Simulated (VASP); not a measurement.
# CoSi2 (Fm-3m) in VASP: further runs, part 2 of 2

VASP 6.6.1. The steps go on from the part before.

### 4 Relaxation of cell and atoms, PBE, target pressure 1 GPa, at which the enthalpy is minimised

This run uses another cell than the first one, of 12.71 Å³/atom.

INCAR

```
SYSTEM = CoSi2
ALGO = Normal
EDIFF = 1E-6
EDIFFG = -0.008
ENCUT = 600
GGA = PE
IBRION = 2
ISIF = 3
ISMEAR = 0
LASPH = .TRUE.
LCHARG = .FALSE.
LREAL = .FALSE.
LWAVE = .FALSE.
NELM = 80
NSW = 70
PREC = Accurate
PSTRESS = 10.0
SIGMA = 0.1
```

KPOINTS

```
k-points
0
G
  14 14 14
  0 0 0
```

POSCAR

```
CoSi2
1.0
    0.0000000000      2.6711869206      2.6711869206
    2.6711869206      0.0000000000      2.6711869206
    2.6711869206      2.6711869206      0.0000000000
Co Si
1 2
Direct
    0.0000000000      0.0000000000      0.0000000000
    0.2500000000      0.2500000000      0.2500000000
    0.7500000000      0.7500000000      0.7500000000
```

Potentials or basis: VASP PAW PBE potentials, release 64 (Co, Si).

Command:

```sh
> cat potpaw_PBE.64/Co/POTCAR potpaw_PBE.64/Si/POTCAR > POTCAR
> mpirun -np 1 vasp_std > vasp.out
```

OUTCAR:

```text
SYSTEM = CoSi2
   EDIFF = 1E-6
   EDIFFG = -0.008
   ENCUT = 600
   GGA = PE
   IBRION = 2
   ISIF = 3
   ISMEAR = 0
   LASPH = .TRUE.
   LREAL = .FALSE.
   NELM = 80
   NSW = 70
   PREC = Accurate
   PSTRESS = 10.0

 ion  position               nearest neighbor table
   1  0.000  0.000  0.000-   3 2.31   3 2.31   3 2.31   2 2.31   2 2.31   2 2.31   3 2.31   2 2.31

   2  0.250  0.250  0.250-   1 2.31   1 2.31   1 2.31   1 2.31   3 2.67   3 2.67   3 2.67   3 2.67
                             3 2.67   3 2.67
   3  0.750  0.750  0.750-   1 2.31   1 2.31   1 2.31   1 2.31   2 2.67   2 2.67   2 2.67   2 2.67
                             2 2.67   2 2.67

  LATTYP: Found a face centered cubic cell.
 ALAT       =     5.3423738412

  Lattice vectors:

 A1 = (   0.0000000000,   2.6711869206,   2.6711869206)
 A2 = (   2.6711869206,   0.0000000000,   2.6711869206)
 A3 = (   2.6711869206,   2.6711869206,   0.0000000000)

Analysis of symmetry for initial positions (statically):
=====================================================================
 Subroutine PRICEL returns:
 Original cell was already a primitive cell.

 Routine SETGRP: Setting up the symmetry group for a
 face centered cubic supercell.

 Subroutine GETGRP returns: Found 48 space group operations
 (whereof 48 operations were pure point group operations)
 out of a pool of 48 trial point group operations.
[... 174 lines left out ...]
  Total        0.3906946      0.3906946      0.3906946      0.0000000      0.0000000     -0.0000000
  in kB       16.4212113     16.4212113     16.4212113      0.0000000      0.0000000     -0.0000000
  external PRESSURE =       6.4212113 kB  Pullay stress =      10.0000000 kB
[... 65 lines left out ...]
--------------------------------------- Ionic step        3  -------------------------------------------

 number of electron      17.0000004 magnetization

 Free energy of the ion-electron system (eV)
  ---------------------------------------------------
  ext. energy  EPLUGINS =         0.00000000
  ---------------------------------------------------
  free energy    TOTEN  =       -19.29662364 eV

  energy without entropy =      -19.29148290  energy(sigma->0) =      -19.29405327

 E-fermi :  10.1629     XC(G=0): -11.7660

 val. band max:       10.1605613339   @ k =   0.4286   0.2143   0.0714
 cond. band min:      10.1790994711   @ k =   0.3571   0.0714   0.0000
 fundamental gap:      0.0185381373
 Fermi energy:        10.1629442353

 k-point     1 :       0.0000    0.0000    0.0000
  band No.  band energies     occupation
      1      -3.0068      2.00000
      2       6.0543      2.00000
      3       6.0543      2.00000
      4       6.0543      2.00000
      5       8.2298      2.00000
      6       8.2298      2.00000
      7      10.9506      0.00000
      8      13.5760      0.00000
      9      13.5760      0.00000
     10      13.5760      0.00000
     11      13.6021      0.00000
     12      13.6021      0.00000
[... 331 lines left out ...]
 k-point    24 :       0.2857    0.1429    0.0000
  band No.  band energies     occupation
      1      -1.8824      2.00000
      2       4.2860      2.00000
      3       6.1921      2.00000
      4       6.2672      2.00000
      5       7.4025      2.00000
      6       8.4082      2.00000
      7       9.2560      2.00000
      8      10.2621      0.16087
      9      10.8906      0.00000
     10      12.0938      0.00000
     11      14.3277      0.00000
     12      15.0250      0.00000

 [... further k-points ...]
[... 5 lines left out ...]
  --------------------------------------------------------------------------------------
  -------------------------------------------------------------------------------------
  Total        0.2386228      0.2386228      0.2386228     -0.0000000     -0.0000000      0.0000000
  in kB        9.9961079      9.9961079      9.9961079     -0.0000000     -0.0000000      0.0000000
  external PRESSURE =      -0.0038921 kB  Pullay stress =      10.0000000 kB
[... 22 lines left out ...]
  energy  without entropy=      -19.2914828958  energy(sigma->0) =      -19.29405327

  enthalpy is  TOTEN    =       -19.0579079639 eV   P V=        0.2387156721

 reached required accuracy - stopping structural energy minimisation
```

OSZICAR:

```text
N       E                     dE             d eps       ncg     rms          rms(c)
DAV:   1     0.770577028374E+02    0.77058E+02   -0.77970E+03  2496   0.152E+03
DAV:   2    -0.157375105256E+02   -0.92795E+02   -0.86487E+02  2512   0.271E+02
DAV:   3    -0.205875676443E+02   -0.48501E+01   -0.46512E+01  3252   0.703E+01
DAV:   4    -0.207084081854E+02   -0.12084E+00   -0.12026E+00  3028   0.105E+01
[... 21 lines left out ...]
DAV:   2    -0.193101544069E+02   -0.10227E-01   -0.10385E-01  3288   0.711E+00    0.948E-01
DAV:   3    -0.192966822872E+02    0.13472E-01   -0.53584E-02  3280   0.522E+00    0.941E-02
DAV:   4    -0.192966386142E+02    0.43673E-04   -0.96617E-04  2576   0.264E-01    0.371E-02
DAV:   5    -0.192966240889E+02    0.14525E-04   -0.49663E-05  3576   0.140E-01    0.125E-02
DAV:   6    -0.192966236359E+02    0.45295E-06   -0.49153E-06  2992   0.258E-02
   3 F= -.19057908E+02 E0= -.19055338E+02  d E =-.242966E-03
```

CONTCAR:

```text
CoSi2
   1.00000000000000
     0.0000000000000000    2.6741586734930980    2.6741586734930980
     2.6741586734930980    0.0000000000000000    2.6741586734930980
     2.6741586734930980    2.6741586734930980   -0.0000000000000000
  Co              Si
     1     2
Direct
     0.0000000000000000    0.0000000000000000    0.0000000000000000
     0.2500000000000000    0.2500000000000000    0.2500000000000000
     0.7500000000000000    0.7500000000000000    0.7500000000000000

  0.00000000E+00  0.00000000E+00  0.00000000E+00
  0.00000000E+00  0.00000000E+00  0.00000000E+00
  0.00000000E+00  0.00000000E+00  0.00000000E+00
```

It took 50 s on 1 thread of AMD EPYC 9R45 (Zen 5), shared host; peak memory 0.19 GiB.

What came out:

* Free energy: -19.2966 eV
* Relaxed volume: 12.75 Å³/atom
* Relaxed cell: a = 3.782 Å, b = 3.782 Å, c = 3.782 Å, α = 60.00°, β = 60.00°, γ = 60.00°
* Space group after relaxing (to 0.1 Å): Fm-3m (No. 225)
* Energy change on relaxing (the run minimises the enthalpy): -0.3 meV/atom
* Ionic steps: 3
* Pressure after relaxing: 1.0 GPa
* Band gap on the k mesh: zero (an odd number of electrons rules out a gap without spin polarisation)

Step by step:
```csv
step,energy change (eV),largest force (eV/Å),pressure (GPa),volume (Å³)
1,0.0000,0.0000,1.64,38.12
2,-0.0016,0.0000,0.23,38.40
3,-0.0010,0.0000,1.00,38.25
```

Final structure:
```
CELL_PARAMETERS angstrom
0.00000 2.67416 2.67416
2.67416 0.00000 2.67416
2.67416 2.67416 0.00000
ATOMIC_POSITIONS crystal
Co 0.00000 0.00000 0.00000
Si 0.25000 0.25000 0.25000
Si 0.75000 0.75000 0.75000
```

Levels at points of the mesh, in eV from the Fermi level:
```csv
k point,band 5,band 6,band 7,band 8,band 9,band 10,band 11,band 12
"(0.00, 0.00, 0.00)",-1.93,-1.93,0.79,3.41,3.41,3.41,3.44,3.44
"(0.50, 0.00, 0.00)",-2.19,-1.65,-1.65,-0.49,-0.49,2.70,3.41,3.41
"(0.50, 0.50, 0.00)",-3.68,-1.98,-1.98,-1.94,-1.35,1.58,2.92,8.55
```

Caveat: the cell is relaxed towards a set pressure, so the run minimises the enthalpy, not the energy; the run has no spin polarisation.

### 5 Summary

| task | cell | k mesh | cutoff (eV) | smearing | gap on the mesh (eV) | pressure (GPa) |
| --- | --- | --- | --- | --- | --- | --- |
| single point | a = 3.790 Å, angles 60.0°, 3 atoms, atomic positions A | 16 × 16 × 16 | 520 | gaussian 0.15 eV | none | -0.2 |
| single point | a = 5.360 Å, 12 atoms, atomic positions B | 10 × 10 × 10 | 520 | gaussian 0.15 eV | none | -0.2 |
| relaxation of cell and atoms | relaxed to 1 GPa from a = 3.778 Å, angles 60.0°, 3 atoms, atomic positions A | 14 × 14 × 14 | 600 | gaussian 0.1 eV | none | 1.0 |

Alike in all rows: level PBE; potentials or basis VASP PAW PBE potentials, release 64 (Co, Si); no spin polarisation.

Caveats: the run has no spin polarisation; the cell is relaxed towards a set pressure, so the run minimises the enthalpy, not the energy (at least some runs).

Total energies depend on the potentials used, so only differences within one code and one set of settings carry meaning.

The gap in the log of VASP goes by the Fermi energy; the results here count the filled bands.